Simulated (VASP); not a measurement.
Input of a VASP 6.6.1 run:

The input INCAR:

```
SYSTEM = BeZn3Te
  PREC = Accurate
  ENCUT = 600
  EDIFF = 1E-7
  ISMEAR = 0
  SIGMA = 0.2
  LREAL = .FALSE.
  LASPH = .TRUE.
  NELM = 120
  ALGO = Normal
  ISIF = 3
  LWAVE = .FALSE.
  LCHARG = .FALSE.
  GGA = PE
  IBRION = 2
  NSW = 36
  EDIFFG = -0.08
  GGA_COMPAT = .FALSE.
  NELMIN = 4
```

File KPOINTS:

```
regular mesh
0
G
  4 4 4
  0 0 0
```

File POSCAR:

```
BeZn3Te
1.0
    4.2497770100      0.0000000000      0.0000000000
    0.0000000000      4.2497770100      0.0000000000
    0.0000000000      0.0000000000      4.2497770100
Be Zn Te
1 3 1
Direct
    0.5000000000      0.5000000000      0.5000000000
    0.0000000000      0.5000000000      0.5000000000
    0.5000000000      0.5000000000      0.0000000000
    0.5000000000      0.0000000000      0.5000000000
    0.0000000000      0.0000000000      0.0000000000
```

Potentials or basis: VASP PAW PBE potentials, release 64 (Be, Zn, Te).

Launch:

```bash
$ cat potpaw_PBE.64/Be/POTCAR potpaw_PBE.64/Zn/POTCAR potpaw_PBE.64/Te/POTCAR > POTCAR
$ mpirun -np 1 vasp_std > vasp.out
```

Q: Predict the band gap on the k mesh.

A: Zero (bands 22 and 23 overlap by 3.66 eV).

Q: Predict the space group after relaxing (to 0.1 Å).

A: Pm-3m (No. 221).

Q: What does it give for the relaxed volume?

A: 19.08 Å³/atom.

Q: What does it give for the relaxed cell?

A: a = 4.569 Å, b = 4.569 Å, c = 4.569 Å, α = 90.00°, β = 90.00°, γ = 90.00°.

Step by step:
| step | energy change (eV) | largest force (eV/Å) | pressure (GPa) | volume (Å³) |
| --- | --- | --- | --- | --- |
| 1 | 0.0000 | 0.0000 | 16.27 | 76.75 |
| 2 | -0.7503 | 0.0000 | -0.36 | 95.41 |

Caveat: the k points lie up to 0.34 Å⁻¹ apart in the final cell, too coarse for converged energies and pressures of a metal; the volume moved by over 15 % at a fixed basis, so the end points are rough; spin-orbit coupling is left out, which moves the levels of the heavy elements.

Timing: the PBE cell relaxation behind this (5 atoms in its input) took 37 s (wall time) on one MPI rank of Intel Xeon 8481C. The host was shared with other jobs, which can slow a run.
